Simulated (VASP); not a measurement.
# Y (Fm-3m) in VASP: further runs

Y is run at these levels: PBE; tasks: electric field gradients, density of states.

All numbers are computed with VASP 6.6.1; they aren't measurements. Logs are shortened: lines on timing, memory, paths and dates and some standing lists are left out, and cuts for length are marked.

## Step 1: The cell of the first run

It takes space group Fm-3m (No. 225, cubic). The conventional cell has a = 5.147 Å, b = 5.147 Å, c = 5.147 Å, α = 90.00°, β = 90.00°, γ = 90.00°. Y (site symmetry m-3m) has 12 Y at 3.64 Å within 4.8 Å.

## Step 2: Electric field gradients, PBE (volume scaled by 1.05)

INCAR reads:

```
SYSTEM = Y
PREC = Accurate
ENCUT = 520
EDIFF = 1E-8
ISMEAR = -1
SIGMA = 0.03
LREAL = .False.
LASPH = .True.
NELM = 100
ALGO = Normal
ISIF = 2
LWAVE = .False.
LCHARG = .False.
GGA = PE
LEFG = .True.
NBANDS = 12
```

KPOINTS reads:

```
Automatic mesh
0
Gamma
  12 12 12
  0 0 0
```

POSCAR reads:

```
Y
1.0
    0.0000000000      2.5734370354      2.5734370354
    2.5734370354      0.0000000000      2.5734370354
    2.5734370354      2.5734370354      0.0000000000
Y
1
Direct
    0.0000000000      0.0000000000      0.0000000000
```

Potentials or basis: VASP PAW PBE potentials, release 64 (Y_sv).

Command:

```
> cat potpaw_PBE.64/Y_sv/POTCAR > POTCAR
> mpirun -np 1 vasp_std > vasp.out
```

OUTCAR:

```text
SYSTEM = Y
   PREC = Accurate
   ENCUT = 520
   EDIFF = 1E-8
   ISMEAR = -1
   LREAL = .False.
   LASPH = .True.
   NELM = 100
   ISIF = 2
   GGA = PE

 ion  position               nearest neighbor table
   1  0.000  0.000  0.000-

  LATTYP: Found a face centered cubic cell.
 ALAT       =     5.1468740708

  Lattice vectors:

 A1 = (   0.0000000000,   2.5734370354,   2.5734370354)
 A2 = (   2.5734370354,   0.0000000000,   2.5734370354)
 A3 = (   2.5734370354,   2.5734370354,   0.0000000000)

Analysis of symmetry for initial positions (statically):
=====================================================================
 Subroutine PRICEL returns:
 Original cell was already a primitive cell.

 Routine SETGRP: Setting up the symmetry group for a
 face centered cubic supercell.

 Subroutine GETGRP returns: Found 48 space group operations
 (whereof 48 operations were pure point group operations)
 out of a pool of 48 trial point group operations.

The static configuration has the point symmetry O_h .

Analysis of symmetry for dynamics (positions and initial velocities):
=====================================================================
 Subroutine PRICEL returns:
 Original cell was already a primitive cell.

 Routine SETGRP: Setting up the symmetry group for a
 face centered cubic supercell.

 Subroutine GETGRP returns: Found 48 space group operations
 (whereof 48 operations were pure point group operations)
 out of a pool of 48 trial point group operations.

The dynamic configuration has the point symmetry O_h .

 Subroutine INISYM returns: Found 48 space group operations
 (whereof 48 operations are pure point group operations),
 and found     1 'primitive' translations

----------------------------------------------------------------------------------------

                                     Primitive cell

  volume of cell :      34.0856

  direct lattice vectors                    reciprocal lattice vectors
     0.000000000  2.573437035  2.573437035    -0.194292688  0.194292688  0.194292688
     2.573437035  0.000000000  2.573437035     0.194292688 -0.194292688  0.194292688
     2.573437035  2.573437035  0.000000000     0.194292688  0.194292688 -0.194292688

  length of vectors
     3.639389557  3.639389557  3.639389557     0.336524808  0.336524808  0.336524808

  position of ions in fractional coordinates (direct lattice)
     0.000000000  0.000000000  0.000000000

  ion indices of the primitive-cell ions
   primitive index   ion index
                 1           1

----------------------------------------------------------------------------------------

 KPOINTS: Automatic mesh

Automatic generation of k-mesh.
 Grid dimensions read from file:
 generate k-points for:   12   12   12

 Generating k-lattice:

  Cartesian coordinates                     Fractional coordinates (reciprocal lattice)
    -0.016191057  0.016191057  0.016191057     0.083333333  0.000000000  0.000000000
     0.016191057 -0.016191057  0.016191057     0.000000000  0.083333333  0.000000000
     0.016191057  0.016191057 -0.016191057     0.000000000  0.000000000  0.083333333

  Length of vectors
     0.028043734  0.028043734  0.028043734

  Shift w.r.t. Gamma in fractional coordinates (k-lattice)
     0.000000000  0.000000000  0.000000000

 Subroutine IBZKPT returns following result:
 ===========================================

 Found     72 irreducible k-points:

 Following reciprocal coordinates:
            Coordinates               Weight
  0.000000  0.000000  0.000000      1.000000
  0.083333  0.000000  0.000000      8.000000
  0.166667  0.000000  0.000000      8.000000
  0.250000  0.000000  0.000000      8.000000
  0.333333  0.000000  0.000000      8.000000
  0.416667  0.000000  0.000000      8.000000
[... 16 lines left out ...]
  0.500000  0.166667  0.000000     24.000000
 -0.416667  0.166667  0.000000     24.000000
 [... further k-points ...]
   k-points           NKPTS =     72   k-points in BZ     NKDIM =     72   number of bands    NBANDS=     12
   number of dos      NEDOS =    301   number of ions     NIONS =      1
   total plane-waves  NPLWV =  21952
   dimension x,y,z NGX =    28 NGY =   28 NGZ =   28
   dimension x,y,z NGXF=    56 NGYF=   56 NGZF=   56
   ions per type =               1
   NGX,Y,Z   is equivalent  to a cutoff of  12.79, 12.79, 12.79 a.u.
   NGXF,Y,Z  is equivalent  to a cutoff of  25.58, 25.58, 25.58 a.u.
 SYSTEM =  Y
   PREC   = accura    normal or accurate (medium, high low for compatibility)
   ISTART =      0    job   : 0-new  1-cont  2-samecut
   ICHARG =      2    charge: 1-file 2-atom 10-const
   ISPIN  =      1    spin polarized calculation?
   LNONCOLLINEAR =      F non collinear calculations
   LSORBIT =      F    spin-orbit coupling
   LASPH  =      T    aspherical Exc in radial PAW
   ENCUT  =  520.0 eV  38.22 Ry    6.18 a.u.   6.77  6.77  6.77*2*pi/ulx,y,z
   NELM   =    100;   NELMIN=  2; NELMDL= -5     # of ELM steps
   EDIFF  = 0.1E-07   stopping-criterion for ELM
   LREAL  =      F    real-space projection
   EDIFFG = 0.1E-06   stopping-criterion for IOM
   NSW    =      0    number of steps for IOM
   IBRION =     -1    ionic relax: 0-MD 1-quasi-New 2-CG
   NFREE  =      0    steps in history (QN), initial steepest desc. (CG)
   ISIF   =      2    stress and relaxation
   ISYM   =      2    0-nonsym 1-usesym 2-fastsym
   POTIM  = 0.5000    time-step for ionic-motion
   TEBEG  =    0.0;   TEEND  =   0.0 temperature during run
   PSTRESS=    0.0 pullay stress
   NELECT =      11.0000    total number of electrons
   NUPDOWN=      -1.0000    fix difference up-down
   EMIN   =  10.00;   EMAX   =-10.00  energy-range for DOS
   EFERMI =   0.00;   METHOD = LEGACY
   ISMEAR =    -1;   SIGMA  =   0.03  broadening in eV -4-tet -1-fermi 0-gaus
   EFERMI_NEDOS =   21; number of points for ismear=-14 and -15
   IALGO  =     38    algorithm
   IMIX   =      4    mixing-type and parameters
     AMIX     =   0.40;   BMIX     =  1.00
     AMIX_MAG =   1.60;   BMIX_MAG =  1.00
  volume/ion in A,a.u.               =      34.09       230.02
  Fermi-wavevector in a.u.,A,eV,Ry     =   1.122920  2.122011 17.156260  1.260950
  Thomas-Fermi vector in A             =   2.259583
   LORBIT       =      0    0 simple, 1 ext, 2 COOP (PROOUT), +10 PAW based schemes
   GGA     = PE    functional components
   LHFCALC =     F    Hartree Fock is set to
   AEXX    =    0.0000 exact exchange contribution
   IVDW    =     0    specifies the selected vdW correction
   LEPSILON=     F    determine dielectric tensor
   LRPA    =     F    only Hartree local field effects (RPA)
 non-spin polarized calculation
  energy-cutoff  :      520.00
  volume of cell :       34.09
 maximum number of plane-waves:       941
   NGX = 13   NGY = 13   NGZ = 13

 number of electron      11.0000000 magnetization

 Free energy of the ion-electron system (eV)
  ---------------------------------------------------
  ext. energy  EPLUGINS =         0.00000000
  ---------------------------------------------------
  free energy    TOTEN  =        -6.39781938 eV

  energy without entropy =       -6.39243953  energy(sigma->0) =       -6.39512946

 E-fermi :   2.8760     XC(G=0):  -9.2826

 val. band max:        2.8541736684   @ k =   0.5000   0.3333   0.1667
 cond. band min:       2.8862683841   @ k =   0.5000   0.1667   0.0000
 fundamental gap:      0.0320947157
 Fermi energy:         2.8760214039

 k-point     1 :       0.0000    0.0000    0.0000
  band No.  band energies     occupation
      1     -39.9218      2.00000
      2     -19.6496      2.00000
      3     -19.6496      2.00000
      4     -19.6496      2.00000
      5      -1.8065      2.00000
      6       4.6127      0.00000
      7       4.6127      0.00000
      8       4.6127      0.00000
      9       6.5061      0.00000
     10       6.5061      0.00000
     11      11.7128      0.00000
     12      14.8388      0.00000

 k-point     2 :       0.0833    0.0000    0.0000
  band No.  band energies     occupation
      1     -39.9183      2.00000
      2     -19.6835      2.00000
      3     -19.6539      2.00000
      4     -19.6539      2.00000
      5      -1.6421      2.00000
      6       4.4307      0.00000
      7       4.6887      0.00000
      8       4.6887      0.00000
      9       6.4247      0.00000
     10       6.4247      0.00000
     11      12.0833      0.00000
     12      14.0897      0.00000
[... 316 lines left out ...]
 k-point    24 :      -0.4167    0.1667    0.0000
  band No.  band energies     occupation
      1     -39.8636      2.00000
      2     -20.0881      2.00000
      3     -19.8022      2.00000
      4     -19.7316      2.00000
      5       1.4984      2.00000
      6       2.9463      0.17539
      7       3.9335      0.00000
      8       4.9399      0.00000
      9       7.5039      0.00000
     10       8.4152      0.00000
     11       9.8800      0.00000
     12      12.8100      0.00000

 [... further k-points ...]
[... 5 lines left out ...]
  --------------------------------------------------------------------------------------
  -------------------------------------------------------------------------------------
  Total       -0.4016870     -0.4016870     -0.4016870     -0.0000000      0.0000000     -0.0000000
  in kB      -18.8811165    -18.8811165    -18.8811165     -0.0000000      0.0000000     -0.0000000
  external PRESSURE =     -18.8811165 kB  Pullay stress =       0.0000000 kB

 VOLUME and BASIS-vectors are now :
 -----------------------------------------------------------------------------
  energy-cutoff  :      520.00
  volume of cell :       34.09
      direct lattice vectors                 reciprocal lattice vectors
     0.000000000  2.573437035  2.573437035    -0.194292688  0.194292688  0.194292688
     2.573437035  0.000000000  2.573437035     0.194292688 -0.194292688  0.194292688
     2.573437035  2.573437035  0.000000000     0.194292688  0.194292688 -0.194292688

 POSITION                                       TOTAL-FORCE (eV/Angst)
 -----------------------------------------------------------------------------------
      0.00000      0.00000      0.00000         0.000000     -0.000000     -0.000000
 -----------------------------------------------------------------------------------
    total drift:                               -0.000000     -0.000000     -0.000000

  FREE ENERGIE OF THE ION-ELECTRON SYSTEM (eV)
  ---------------------------------------------------
  free  energy   TOTEN  =        -6.3978193837 eV

  energy  without entropy=       -6.3924395327  energy(sigma->0) =       -6.39512946

 Electric field gradients (V/A^2)
---------------------------------------------------------------------
 ion       V_xx      V_yy      V_zz      V_xy      V_xz      V_yz
---------------------------------------------------------------------
   1       0.000    -0.000     0.000    -0.000    -0.000    -0.000
---------------------------------------------------------------------

 Electric field gradients after diagonalization (V/A^2)
 (convention: |V_zz| > |V_xx| > |V_yy|)
----------------------------------------------------------------------
 ion       V_xx      V_yy      V_zz     asymmetry (V_yy - V_xx)/ V_zz
----------------------------------------------------------------------
   1       0.000     0.000    -0.000       0.000
----------------------------------------------------------------------

           NMR quadrupolar parameters

 Cq : quadrupolar parameter    Cq=e*Q*V_zz/h
 eta: asymmetry parameters     (V_yy - V_xx)/ V_zz
 Q  : nuclear electric quadrupole moment in mb (millibarn)
----------------------------------------------------------------------
 ion       Cq(MHz)       eta       Q (mb)
----------------------------------------------------------------------
   1      -0.000       0.000       1.000
----------------------------------------------------------------------
```

Wall time 30 s (1 thread of Intel Xeon Platinum 8259CL at 2.50GHz (Skylake/Cascade Lake), shared host); peak memory 0.19 GiB.

Results:

```yaml
Free_energy: -6.3978 eV
Pressure: -1.9 GPa
```

Levels at points of the mesh, in eV from the Fermi level:
| k point | band 2 | band 3 | band 4 | band 5 | band 6 | band 7 | band 8 | band 9 |
| --- | --- | --- | --- | --- | --- | --- | --- | --- |
| (0.00, 0.00, 0.00) | -22.53 | -22.53 | -22.53 | -4.68 | 1.74 | 1.74 | 1.74 | 3.63 |
| (0.50, 0.00, 0.00) | -23.01 | -22.59 | -22.59 | -1.92 | 0.49 | 1.58 | 1.58 | 4.99 |
| (0.50, 0.50, 0.00) | -22.98 | -22.70 | -22.70 | -1.64 | -0.79 | 1.89 | 5.00 | 5.38 |

Caveat: without QUAD_EFG the Cq values of the log hold for a quadrupole moment of 1 mb, not for the nuclei.

(Part 1 of 2 ends here.)
